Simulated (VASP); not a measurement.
# WC (P-6m2) in VASP: further runs

Runs on WC. Level: LDA. Tasks: relaxation of shape and atoms at fixed volume, single point.

All numbers are computed with VASP 6.6.1; they aren't measurements. Logs are shortened: lines on timing, memory, paths and dates and some standing lists are left out, and cuts for length are marked.

## 1. The cell of the first run

The structure is hexagonal, space group P-6m2 (No. 187). The conventional cell has a = 2.904 Å, b = 2.904 Å, c = 2.830 Å, α = 90.00°, β = 90.00°, γ = 120.00°. W (site symmetry -6m2) has 6 C at 2.19 Å and 8 W at 2.83 to 2.90 Å within 3.0 Å. C (site symmetry -6m2) has 6 W at 2.19 Å and 8 C at 2.83 to 2.90 Å within 3.0 Å.

## 2. Relaxation of shape and atoms at fixed volume, LDA

INCAR

```
SYSTEM = WC
PREC     = Accurate       ! precision mode
ENCUT    = 600            ! plane-wave cutoff, eV
EDIFF    = 1E-7           ! SCF threshold, eV
ISMEAR   = -4             ! smearing method
SIGMA    = 0.15           ! smearing width, eV
LREAL    = .False.        ! projectors in reciprocal space
LASPH    = .True.         ! aspherical terms in the spheres
NELM     = 120            ! most SCF steps
ALGO     = Normal         ! electronic algorithm
ISIF     = 4              ! what is computed and relaxed
LWAVE    = .False.        ! write WAVECAR
LCHARG   = .False.        ! write CHGCAR
GGA      = CA             ! functional
IBRION   = 2              ! ionic algorithm
NSW      = 80             ! ionic steps
EDIFFG   = -0.001         ! ionic threshold
GGA_COMPAT= .False.      
NELMIN   = 4
```

KPOINTS

```
regular mesh
0
Gamma
  18 18 14
  0 0 0
```

POSCAR

```
WC
1.0
    2.9037141448      0.0000000000      0.0000000000
   -1.4518570724      2.5146902147      0.0000000000
    0.0000000000      0.0000000000      2.8298875941
W C
1 1
Direct
    0.0000000000      0.0000000000      0.0000000000
    0.6666666667      0.3333333333      0.5000000000
```

Potentials or basis: VASP PAW LDA potentials, release 64 (W_sv, C).

Started as:

```
cat potpaw_LDA.64/W_sv/POTCAR potpaw_LDA.64/C/POTCAR > POTCAR
mpirun -np 1 vasp_std > vasp.out
```

OUTCAR:

```text
SYSTEM = WC
   PREC = Accurate
   ENCUT = 600
   EDIFF = 1E-7
   ISMEAR = -4
   LREAL = .False.
   LASPH = .True.
   NELM = 120
   ISIF = 4
   GGA = CA
   IBRION = 2
   NSW = 80
   EDIFFG = -0.001
   NELMIN = 4

 ion  position               nearest neighbor table
   1  0.000  0.000  0.000-   2 2.19   2 2.19   2 2.19   2 2.19   2 2.19   2 2.19
   2  0.667  0.333  0.500-   1 2.19   1 2.19   1 2.19   1 2.19   1 2.19   1 2.19

  LATTYP: Found a hexagonal cell.
 ALAT       =     2.9037141448
 C/A-ratio  =     0.9745751314

  Lattice vectors:

 A1 = (   2.9037141448,   0.0000000000,   0.0000000000)
 A2 = (  -1.4518570724,   2.5146902147,   0.0000000000)
 A3 = (   0.0000000000,   0.0000000000,   2.8298875941)

Analysis of symmetry for initial positions (statically):
=====================================================================
 Subroutine PRICEL returns:
 Original cell was already a primitive cell.

 Routine SETGRP: Setting up the symmetry group for a
 hexagonal supercell.

 Subroutine GETGRP returns: Found 12 space group operations
 (whereof 12 operations were pure point group operations)
 out of a pool of 24 trial point group operations.

The static configuration has the point symmetry D_3h.

Analysis of symmetry for dynamics (positions and initial velocities):
=====================================================================
 Subroutine PRICEL returns:
 Original cell was already a primitive cell.

 Routine SETGRP: Setting up the symmetry group for a
 hexagonal supercell.

 Subroutine GETGRP returns: Found 12 space group operations
 (whereof 12 operations were pure point group operations)
 out of a pool of 24 trial point group operations.

The dynamic configuration has the point symmetry D_3h.

 Subroutine INISYM returns: Found 12 space group operations
 (whereof 12 operations are pure point group operations),
 and found     1 'primitive' translations

----------------------------------------------------------------------------------------

                                     Primitive cell

  volume of cell :      20.6637

  direct lattice vectors                    reciprocal lattice vectors
     2.903714145  0.000000000  0.000000000     0.344386517  0.198831648  0.000000000
    -1.451857072  2.514690215  0.000000000     0.000000000  0.397663296  0.000000000
     0.000000000  0.000000000  2.829887594     0.000000000  0.000000000  0.353370926

  length of vectors
     2.903714145  2.903714145  2.829887594     0.397663296  0.397663296  0.353370926

  position of ions in fractional coordinates (direct lattice)
     0.000000000  0.000000000  0.000000000
     0.666666667  0.333333333  0.500000000

  ion indices of the primitive-cell ions
   primitive index   ion index
                 1           1
                 2           2

----------------------------------------------------------------------------------------

 KPOINTS: regular mesh

Automatic generation of k-mesh.
 Grid dimensions read from file:
 generate k-points for:   18   18   14

 Generating k-lattice:

  Cartesian coordinates                     Fractional coordinates (reciprocal lattice)
     0.019132584  0.011046203  0.000000000     0.055555556 -0.000000000  0.000000000
     0.000000000  0.022092405  0.000000000     0.000000000  0.055555556  0.000000000
     0.000000000  0.000000000  0.025240780     0.000000000  0.000000000  0.071428571

  Length of vectors
     0.022092405  0.022092405  0.025240780

  Shift w.r.t. Gamma in fractional coordinates (k-lattice)
     0.000000000  0.000000000  0.000000000

 TETIRR: Found   4613 inequivalent tetrahedra from    27216

 Subroutine IBZKPT returns following result:
 ===========================================

 Found    296 irreducible k-points:

 Following reciprocal coordinates:
            Coordinates               Weight
  0.000000  0.000000  0.000000      1.000000
  0.055556  0.000000  0.000000      6.000000
  0.111111  0.000000  0.000000      6.000000
  0.166667  0.000000  0.000000      6.000000
  0.222222 -0.000000  0.000000      6.000000
  0.277778  0.000000  0.000000      6.000000
[... 16 lines left out ...]
  0.333333  0.111111  0.000000     12.000000
  0.388889  0.111111  0.000000     12.000000
 [... further k-points ...]
   k-points           NKPTS =    296   k-points in BZ     NKDIM =    296   number of bands    NBANDS=     13
   number of dos      NEDOS =    301   number of ions     NIONS =      2
   total plane-waves  NPLWV =  13824
   dimension x,y,z NGX =    24 NGY =   24 NGZ =   24
   dimension x,y,z NGXF=    48 NGYF=   48 NGZF=   48
   ions per type =               1   1
   NGX,Y,Z   is equivalent  to a cutoff of  13.74, 13.74, 14.10 a.u.
   NGXF,Y,Z  is equivalent  to a cutoff of  27.48, 27.48, 28.20 a.u.
 SYSTEM =  WC
   PREC   = accura    normal or accurate (medium, high low for compatibility)
   ISTART =      0    job   : 0-new  1-cont  2-samecut
   ICHARG =      2    charge: 1-file 2-atom 10-const
   ISPIN  =      1    spin polarized calculation?
   LNONCOLLINEAR =      F non collinear calculations
   LSORBIT =      F    spin-orbit coupling
   LASPH  =      T    aspherical Exc in radial PAW
   ENCUT  =  600.0 eV  44.10 Ry    6.64 a.u.   5.80  5.80  5.65*2*pi/ulx,y,z
   NELM   =    120;   NELMIN=  4; NELMDL= -5     # of ELM steps
   EDIFF  = 0.1E-06   stopping-criterion for ELM
   LREAL  =      F    real-space projection
   EDIFFG = -.1E-02   stopping-criterion for IOM
   NSW    =     80    number of steps for IOM
   IBRION =      2    ionic relax: 0-MD 1-quasi-New 2-CG
   NFREE  =      1    steps in history (QN), initial steepest desc. (CG)
   ISIF   =      4    stress and relaxation
   ISYM   =      2    0-nonsym 1-usesym 2-fastsym
   POTIM  = 0.5000    time-step for ionic-motion
   TEBEG  =    0.0;   TEEND  =   0.0 temperature during run
   PSTRESS=    0.0 pullay stress
   NELECT =      18.0000    total number of electrons
   NUPDOWN=      -1.0000    fix difference up-down
   EMIN   =  10.00;   EMAX   =-10.00  energy-range for DOS
   EFERMI =   0.00;   METHOD = LEGACY
   ISMEAR =    -4;   SIGMA  =   0.15  broadening in eV -4-tet -1-fermi 0-gaus
   EFERMI_NEDOS =   21; number of points for ismear=-14 and -15
   IALGO  =     38    algorithm
   IMIX   =      4    mixing-type and parameters
     AMIX     =   0.40;   BMIX     =  1.00
     AMIX_MAG =   1.60;   BMIX_MAG =  1.00
  volume/ion in A,a.u.               =      10.33        69.72
  Fermi-wavevector in a.u.,A,eV,Ry     =   1.563495  2.954577 33.259666  2.444517
  Thomas-Fermi vector in A             =   2.666258
   LORBIT       =      0    0 simple, 1 ext, 2 COOP (PROOUT), +10 PAW based schemes
   GGA     = CA    functional components
   LHFCALC =     F    Hartree Fock is set to
   AEXX    =    0.0000 exact exchange contribution
   IVDW    =     0    specifies the selected vdW correction
   LEPSILON=     F    determine dielectric tensor
   LRPA    =     F    only Hartree local field effects (RPA)
 conjugate gradient relaxation of ions
 non-spin polarized calculation
 Fermi weights with tetrahedron method witout Bloechl corrections
  energy-cutoff  :      600.00
  volume of cell :       20.66
 maximum number of plane-waves:       702
 NGX is ok and might be reduce to    24

--------------------------------------- Ionic step        1  -------------------------------------------

 number of electron      18.0000001 magnetization

 Free energy of the ion-electron system (eV)
  ---------------------------------------------------
  ext. energy  EPLUGINS =         0.00000000
  ---------------------------------------------------
  free energy    TOTEN  =       -24.69148450 eV

  energy without entropy =      -24.69148450  energy(sigma->0) =      -24.69148450

------------------------ aborting loop because EDIFF is reached ----------------------------------------

  FORCE on cell =-STRESS in cart. coord.  units (eV):
  Direction    XX          YY          ZZ          XY          YZ          ZX
  --------------------------------------------------------------------------------------
  -------------------------------------------------------------------------------------
  Total       -0.7057940     -0.7057940     -0.7539986     -0.0000000      0.0000000      0.0000000
  in kB      -54.7243961    -54.7243961    -58.4619894     -0.0000000      0.0000000      0.0000000
  external PRESSURE =     -55.9702605 kB  Pullay stress =       0.0000000 kB

 VOLUME and BASIS-vectors are now :
 -----------------------------------------------------------------------------
  energy-cutoff  :      600.00
  volume of cell :       20.66
      direct lattice vectors                 reciprocal lattice vectors
     2.903714145  0.000000000  0.000000000     0.344386517  0.198831648  0.000000000
    -1.451857072  2.514690215  0.000000000     0.000000000  0.397663296  0.000000000
     0.000000000  0.000000000  2.829887594     0.000000000  0.000000000  0.353370926
[... 37 lines left out ...]
 POSITION                                       TOTAL-FORCE (eV/Angst)
 -----------------------------------------------------------------------------------
     -1.45242      2.51567      0.00000        -0.000000     -0.000000      0.000000
      1.45242      0.83856      1.41385         0.000000      0.000000      0.000000
 -----------------------------------------------------------------------------------
    total drift:                                0.000000     -0.000000      0.000000

  FREE ENERGIE OF THE ION-ELECTRON SYSTEM (eV)
  ---------------------------------------------------
  free  energy   TOTEN  =       -24.6914793159 eV

  energy  without entropy=      -24.6914793159  energy(sigma->0) =      -24.69147932

--------------------------------------- Ionic step        3  -------------------------------------------

 number of electron      18.0000001 magnetization

 Free energy of the ion-electron system (eV)
  ---------------------------------------------------
  ext. energy  EPLUGINS =         0.00000000
  ---------------------------------------------------
  free energy    TOTEN  =       -24.69149264 eV

  energy without entropy =      -24.69149264  energy(sigma->0) =      -24.69149264

 E-fermi :  11.0184     XC(G=0): -14.0017

 val. band max:       11.2401157132   @ k =   0.3889   0.2222   0.0000
 cond. band min:      10.9585894790   @ k =   0.1111   0.0000   0.3571
 fundamental gap:     -0.2815262342
 Fermi energy:        11.0183919342

 k-point     1 :       0.0000    0.0000    0.0000
  band No.  band energies     occupation
      1     -62.4889      2.00000
      2     -26.7265      2.00000
      3     -26.6284      2.00000
      4     -26.6284      2.00000
      5      -3.2618      2.00000
      6       6.7012      2.00000
      7       7.6779      2.00000
      8       7.6779      2.00000
      9      11.1884      0.75575
     10      14.2485      0.00000
     11      14.2485      0.00000
     12      16.6809      0.00000
     13      16.6809      0.00000

 k-point     2 :       0.0556    0.0000    0.0000
  band No.  band energies     occupation
      1     -62.4871      2.00000
      2     -26.7231      2.00000
      3     -26.6552      2.00000
      4     -26.6345      2.00000
      5      -3.1791      2.00000
      6       6.7311      2.00000
      7       7.5619      2.00000
      8       7.7552      2.00000
      9      10.9233      1.85786
     10      14.2188      0.00000
     11      14.5401      0.00000
[... 339 lines left out ...]
 k-point    24 :       0.3889    0.1111    0.0000
  band No.  band energies     occupation
      1     -62.4279      2.00000
      2     -27.4130      2.00000
      3     -26.8813      2.00000
      4     -26.6117      2.00000
      5       0.1488      2.00000
      6       4.2166      2.00000
      7       7.4295      2.00000
      8       7.5305      2.00000
      9      10.5620      2.00000
     10      12.8427      0.00000
     11      14.6024      0.00000
     12      15.8461      0.00000
     13      18.5676      0.00000

 [... further k-points ...]
[... 5 lines left out ...]
  --------------------------------------------------------------------------------------
  -------------------------------------------------------------------------------------
  Total       -0.7187938     -0.7187938     -0.7182360      0.0000000      0.0000000      0.0000000
  in kB      -55.7323544    -55.7323544    -55.6891012      0.0000000      0.0000000      0.0000000
  external PRESSURE =     -55.7179366 kB  Pullay stress =       0.0000000 kB

 VOLUME and BASIS-vectors are now :
 -----------------------------------------------------------------------------
  energy-cutoff  :      600.00
  volume of cell :       20.66
      direct lattice vectors                 reciprocal lattice vectors
     2.904198365  0.000000000  0.000000000     0.344329097  0.198798497 -0.000000000
    -1.452099183  2.515109562  0.000000000     0.000000000  0.397596993 -0.000000000
     0.000000000  0.000000000  2.828944011     0.000000000  0.000000000  0.353488792

 POSITION                                       TOTAL-FORCE (eV/Angst)
 -----------------------------------------------------------------------------------
      0.00000      0.00000      0.00000        -0.000000      0.000000      0.000000
      1.45210      0.83837      1.41447         0.000000     -0.000000      0.000000
 -----------------------------------------------------------------------------------
    total drift:                                0.000000     -0.000000      0.000000

  FREE ENERGIE OF THE ION-ELECTRON SYSTEM (eV)
  ---------------------------------------------------
  free  energy   TOTEN  =       -24.6914926418 eV

  energy  without entropy=      -24.6914926418  energy(sigma->0) =      -24.69149264

 reached required accuracy - stopping structural energy minimisation
```

It took 1.7 min on 1 thread of Oxide Virtual Turin-like, shared host; peak memory 0.2 GiB.

What came out:

```yaml
Free_energy: -24.6915 eV
Energy_gained_by_relaxing: 0.0 meV/atom
Ionic_steps: 3
Pressure_after_relaxing: -5.6 GPa
Band_gap_on_the_k_mesh: zero (bands 9 and 10 overlap by 1.23 eV)
```

Final structure:
```xyz
2
Lattice="2.9042 0.0000 0.0000 -1.4521 2.5151 0.0000 0.0000 0.0000 2.8289" Properties=species:S:1:pos:R:3 pbc="T T T"
W     0.0000    0.0000    0.0000
C     1.4521    0.8384    1.4145
```

Caveat: spin-orbit coupling is left out, which moves the levels of the heavy elements; tetrahedron occupations give inexact forces and stress in metals.

## 3. Single point, LDA, collinear spin

This run uses another cell than the first one, of 9.93 Å³/atom.

INCAR

```
SYSTEM = WC
PREC = Accurate
ENCUT = 600
EDIFF = 1E-6
ISMEAR = -1
SIGMA = 0.15
LREAL = .FALSE.
LASPH = .TRUE.
NELM = 200
ALGO = Normal
ISIF = 2
LWAVE = .FALSE.
LCHARG = .TRUE.
ISPIN = 2
MAGMOM = -1 2
LORBIT = 11
LMAXMIX = 4
GGA = CA
LELF = .TRUE.
LVHAR = .TRUE.
NBANDS = 20
GGA_COMPAT = .FALSE.
```

KPOINTS

```
Automatic mesh
0
G
  18 18 14
  0 0 0
```

POSCAR

```
WC
1.0
    2.8635329021      0.0000000000      0.0000000000
   -1.4317664511      2.4798922378      0.0000000000
    0.0000000000      0.0000000000      2.7957507779
W C
1 1
Direct
    0.0000000000      0.0000000000      0.0000000000
    0.6666666667      0.3333333333      0.5000000000
```

Potentials or basis: VASP PAW LDA potentials, release 64 (W_sv, C).

Started as:

```
cat potpaw_LDA.64/W_sv/POTCAR potpaw_LDA.64/C/POTCAR > POTCAR
mpirun -np 1 vasp_std > vasp.out
```

Wall time 3.7 min (1 thread of Oxide Virtual Turin-like, shared host); peak memory 0.27 GiB.

It converged, with:

- Free energy: -24.6935 eV
- Pressure: 11.6 GPa
- Band gap on the k mesh: zero (filled and empty bands overlap)
- Net moment: 0.00 μB per cell
- Valence electrons inside the program's atomic spheres: W 12.35; C 2.46

Stress tensor (GPa, compression positive):
```
11.45  0.00  0.00
 0.00 11.45  0.00
 0.00  0.00 12.01
```

Levels at points of the mesh, in eV from the Fermi level:
Spin up:
| k point | band 6 | band 7 | band 8 | band 9 | band 10 | band 11 | band 12 | band 13 |
| --- | --- | --- | --- | --- | --- | --- | --- | --- |
| (0.00, 0.00, 0.00) | -4.63 | -3.57 | -3.57 | 0.08 | 3.35 | 3.35 | 5.80 | 5.80 |
| (0.50, 0.00, 0.00) | -7.20 | -3.87 | -3.83 | -0.49 | 2.39 | 4.73 | 5.13 | 7.04 |
| (0.00, 0.00, 0.50) | -8.93 | -2.19 | -2.19 | -0.72 | -0.72 | 3.78 | 4.57 | 4.57 |
| (0.50, 0.00, 0.50) | -6.76 | -4.60 | -4.25 | 0.40 | 4.65 | 5.59 | 7.05 | 9.56 |
Spin down:
```csv
k point,band 5,band 6,band 7,band 8,band 9,band 10,band 11,band 12,band 13,band 14
"(0.00, 0.00, 0.00)",-14.66,-4.63,-3.57,-3.57,0.08,3.35,3.35,5.80,5.80,6.75
"(0.50, 0.00, 0.00)",-11.16,-7.20,-3.87,-3.83,-0.49,2.39,4.73,5.13,7.04,10.08
"(0.00, 0.00, 0.50)",-10.30,-8.93,-2.19,-2.19,-0.72,-0.72,3.78,4.57,4.57,10.22
"(0.50, 0.00, 0.50)",-11.50,-6.76,-4.60,-4.25,0.40,4.65,5.59,7.05,9.56,10.76
```

Caveat: the cell stands under pressure; spin-orbit coupling is left out, which moves the levels of the heavy elements.

The gap in the log of VASP goes by the Fermi energy; the results here count the filled bands.